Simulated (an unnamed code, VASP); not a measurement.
## WS2 in VASP and in the unnamed code

INCAR

```
PREC = Accurate
ENCUT = 400
EDIFF = 1E-6
ISMEAR = 0
SIGMA = 0.05
LREAL = False
LASPH = True
NELM = 120
ALGO = Normal
ISIF = 2
LWAVE = False
LCHARG = True
LDIPOL = True
IDIPOL = 3
DIPOL = 0.5 0.5 0.399
GGA = PE
IVDW = 12
LELF = True
LVHAR = True
LVACPOTAV = True
NBANDS = 35
GGA_COMPAT = False
NELMDL = -8
```

KPOINTS

```
regular mesh
0
Gamma
  9 9 1
```

POSCAR

```
WS2
1.0
    3.1595943651      0.0000000000      0.0000000000
   -1.5797971825      2.7362889858      0.0000000000
    0.0000000000      0.0000000000     23.8037626951
W S
2 4
Direct
    0.0000000000      0.0000000000      0.2552512706
    0.6666666667      1.8333333333      0.5426798354
    0.3333333333      0.6666666667      0.3214567985
    0.3333333333      0.6666666667      0.1890457428
    0.3333333333      1.1666666667      0.6088853632
    0.3333333333      1.1666666667      0.4764743076
```

Input for the unnamed code:

```yaml
crystal:
  lattice:
    - [3.1595943651, 0.0, 0.0]
    - [-1.5797971825, 2.7362889858, 0.0]
    - [0.0, 0.0, 23.8037626951]
  atoms:
    - { symbol: W, position: [0.0, 0.0, 0.2552512706] }
    - { symbol: S, position: [0.3333333333, 0.6666666667, 0.3214567985] }
    - { symbol: S, position: [0.3333333333, 0.6666666667, 0.1890457428] }
    - { symbol: W, position: [0.6666666667, 1.8333333333, 0.5426798354] }
    - { symbol: S, position: [0.3333333333, 1.1666666667, 0.6088853632] }
    - { symbol: S, position: [0.3333333333, 1.1666666667, 0.4764743076] }
basis:
  ecutwfc: 420
kpoints:
  mp_grid: { grid: [9, 9, 1] }
hamiltonian:
  xc: pbe
  pseudopotentials: { kind: paw, paw: { folder: soft_1 } }
  dispersion: d3bj
scf:
  occupations: { method: gaussian, width: 0.05 }
output:
  forces: true
  eigenvalues: true
efield:
  axis: 3
  dipole_correction: true
  ramp_width: 0.04
```

Alike in both runs: task single point; functional PBE; dispersion D3(BJ); k mesh 9 × 9 × 1; occupations gaussian, width 0.05 eV; no spin polarisation.

|  | VASP | unnamed code |
| --- | --- | --- |
| version | VASP 6.6.1 | unnamed code |
| potentials or method | VASP PAW PBE potentials, release 64 (W_sv, S), cutoff 400 eV | scalar-relativistic, plane waves, PAW |
| valence electrons in the cell | 52 | 52 |

|  | VASP | unnamed code | unnamed code less VASP |
| --- | --- | --- | --- |
| gap on the k mesh at the Fermi level (eV) | 1.83 | 1.82 | -0.014 |
| least direct gap on the mesh (eV) | 1.91 | 1.91 | -0.003 |
| rms of the force components (eV/Å) | 0.028 | 0.027 | -0.0007 |

Spin-orbit coupling is off throughout.

Time and hardware:

- unnamed code: 23 s of wall time on 1 thread of an Arm Neoverse V2, started by `dft run input.yaml --threads 1 --pin off --max-ram 3072MiB --backend cpu --events-out ev --progress --plain --runs-dir out`.

Each time is that of a single run on a host shared with other jobs, which can slow it. A run may also have computed things that aren't shown. The unnamed code was a development build.
